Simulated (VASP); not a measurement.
Runs of VASP 6.6.1 on Y. The structure is that of space group Pm-3m (No. 221), or close to it. The cells are those of the table. This isn't the form of Y at room conditions, which is hcp.

```csv
task,cell,gap on the mesh (eV),pressure (GPa)
electric field gradients,"a = 3.319 Å, 1 atom",none,-1.2
electric field gradients,"a = 3.266 Å, 1 atom",none,0.0
single point,"a = 3.266 Å, 1 atom",none,0.0
electric field gradients,"a = 3.210 Å, 1 atom",none,1.5
single point,"a = 3.293 Å, 1 atom",none,(a)
```

Alike in all rows: level PBE; potentials or basis VASP PAW PBE potentials, release 64 (Y_sv); no spin polarisation; k mesh 11 × 11 × 11; cutoff (eV) 520; smearing fermi-dirac 0.08 eV.

Q: Fill in the values left out.

A: (a) -0.7.

A k mesh can miss the band edges, and the runs leave out spin-orbit coupling on Y.

A gap of «none» marks levels without a gap at the run's occupations.

Run times: 5 timed runs behind this took 22 to 50 s of wall time each (median 31 s), on one MPI rank of Intel Xeon 8259CL. Launch command: `mpirun -np 1 vasp_std > vasp.out`. The hosts were shared with other jobs, which can slow a run.
